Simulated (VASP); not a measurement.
# Hf2Si2Sb2Te4Se (an interface model): single point with PBE

The system is Hf2Si2Sb2Te4Se (an interface model).

```xyz
11
Lattice="10.0811 -0.1863 0.0080 -0.5029 3.9284 0.0083 0.0062 0.0174 7.8332" Properties=species:S:1:pos:R:3 pbc="T T T"
Sb    8.6147    3.4539    2.1337
Sb    5.0113    0.8971    2.6180
Te    0.2579    2.2464    3.3372
Te    3.5465    2.7788    1.1910
Te    6.4877    1.8028    5.1489
Te    3.7027    0.2364    6.6408
Se    7.1834    1.2754    0.4647
Hf    2.0344    1.6591    5.1366
Hf    7.6511    3.5404    7.0772
Si   -0.0592    2.0866    7.0963
Si   -0.3642    4.0133    5.2373
```

```json
{"Program": "VASP 6.6.1", "Task": "single point", "Functional": "PBE", "Potentials or basis": "VASP PAW PBE potentials, release 64 (Sb, Te, Se, Hf_pv, Si)", "Cutoff": "400 eV", "k mesh": "2 × 4 × 2", "Occupations": "methfessel-paxton, width 0.15 eV", "Spin": "no spin polarisation"}
```

The pressure is 8.1 GPa and the largest force is 5.059 eV/Å. The band gap on the k mesh is zero (bands 34 and 35 overlap by 0.65 eV).

Forces in eV/Å, atoms in the order of the input:
```
Sb  -2.233  2.003 -1.442
Sb   0.914  0.442  1.461
Te   1.082 -1.685 -1.307
Te  -1.140 -1.502  0.393
Te   0.514 -0.049  0.398
Te   0.370 -0.422 -1.819
Se  -2.779  2.651  3.119
Hf   1.703  2.310  1.791
Hf   2.478 -2.421 -3.687
Si   0.345 -0.129 -1.049
Si  -1.253 -1.198  2.142
```

Stress tensor (GPa, compression positive):
```
 6.46 -2.28  4.61
-2.28  7.95 -0.89
 4.61 -0.89  9.91
```

Levels at points of the mesh, in eV from the Fermi level:
| k point | band 30 | band 31 | band 32 | band 33 | band 34 | band 35 | band 36 | band 37 | band 38 | band 39 |
| --- | --- | --- | --- | --- | --- | --- | --- | --- | --- | --- |
| (0.00, 0.00, 0.00) | -0.78 | -0.55 | -0.37 | -0.25 | -0.04 | 0.12 | 0.36 | 0.72 | 0.94 | 1.44 |
| (0.50, 0.00, 0.00) | -0.77 | -0.69 | -0.38 | -0.27 | 0.05 | 0.15 | 0.45 | 0.70 | 1.07 | 1.21 |
| (0.00, 0.50, 0.00) | -1.35 | -1.24 | -0.53 | -0.41 | -0.16 | -0.09 | 0.27 | 0.85 | 1.20 | 1.64 |
| (0.50, 0.50, 0.00) | -1.60 | -0.85 | -0.63 | -0.41 | -0.03 | 0.10 | 0.37 | 0.69 | 0.98 | 1.53 |
| (0.00, 0.00, 0.50) | -0.96 | -0.64 | -0.32 | -0.01 | 0.07 | 0.37 | 0.62 | 0.94 | 1.15 | 1.40 |
| (0.50, 0.00, 0.50) | -1.13 | -0.64 | -0.46 | -0.17 | 0.30 | 0.66 | 0.71 | 0.77 | 1.29 | 1.47 |
| (0.00, 0.50, 0.50) | -1.23 | -1.18 | -1.04 | -0.89 | -0.74 | -0.35 | -0.02 | 0.63 | 1.39 | 1.59 |
| (0.50, 0.50, 0.50) | -1.39 | -1.30 | -0.97 | -0.53 | -0.50 | -0.09 | -0.01 | 0.59 | 1.04 | 1.50 |

It took 2.6 min on 1 thread of Intel Xeon 8481C, with other jobs on the host, peak memory 0.39 GiB.

Caveat: the k points lie up to 0.40 Å⁻¹ apart, too coarse for converged energies and pressures of a metal; spin-orbit coupling is left out, which moves the levels of the heavy elements.
